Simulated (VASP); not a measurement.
Crystal: P.

```
P
1.0
     3.48044    0.00000    0.00000
    -1.74022    3.01415    0.00000
     0.00000    0.00000   11.22511
P
4
Direct
  0.00000 0.00000 0.00000
  0.00000 0.00000 0.50000
  0.33333 0.66667 0.75000
  0.66667 0.33333 0.25000
```

This isn't the form of P at room conditions, which is orthorhombic.

```yaml
Program: VASP 6.6.1
Task: relaxation of cell and atoms
Functional: r2SCAN
Potentials_or_basis: VASP PAW PBE potentials, release 64 (P)
Cutoff: 600 eV
k_mesh: 6 × 6 × 2
Occupations: gaussian, width 0.1 eV
Spin: no spin polarisation
```

At the start: pressure -16.7 GPa; volume 29.44 Å³/atom.

Task: Where does the relaxation end?

Result: Over 10 steps the energy falls by 1393.4 meV/atom and the volume is 14.76 Å³/atom (-49.8 %); space group P6_3/mmc (No. 194, to 0.1 Å) before and after.

The path:
| step | energy change (eV) | largest force (eV/Å) | pressure (GPa) | volume (Å³) |
| --- | --- | --- | --- | --- |
| 1 | 0.0000 | 0.0000 | -16.69 | 117.76 |
| 2 | -4.8030 | 0.0000 | -13.25 | 72.83 |
| 3 | -5.4659 | 0.0000 | -3.71 | 61.42 |
| 4 | -5.5010 | 0.0000 | 1.25 | 57.96 |
| 5 | -5.5023 | 0.0000 | -0.24 | 58.89 |
| 6 | -5.5634 | 0.0000 | 1.16 | 58.14 |
| 7 | -5.5715 | 0.0000 | 1.01 | 58.31 |
| 8 | -5.5724 | 0.0000 | 0.86 | 58.38 |
| 9 | -5.5724 | 0.0000 | 0.88 | 58.37 |
| 10 | -5.5737 | 0.0000 | -0.24 | 59.06 |

Final structure:
```
P
1.0
     2.70742    0.00000    0.00000
    -1.35371    2.34470    0.00000
     0.00000    0.00000    9.30311
P
4
Direct
  0.00000 0.00000 0.00000
  0.00000 0.00000 0.50000
  0.33333 0.66667 0.75000
  0.66667 0.33333 0.25000
```

Caveat: the volume moved by over 15 % at a fixed basis, so the end points are rough; the PAW data sets were made with another functional, which shifts forces and pressure a little.

Time and hardware: the r2SCAN cell relaxation behind this (4 atoms in its input) needed 7.2 min of wall time on one MPI rank of Intel Xeon 6975P-C (Granite Rapids). Launch command: `mpirun -np 1 vasp_std > vasp.out`. The host was shared with other jobs.
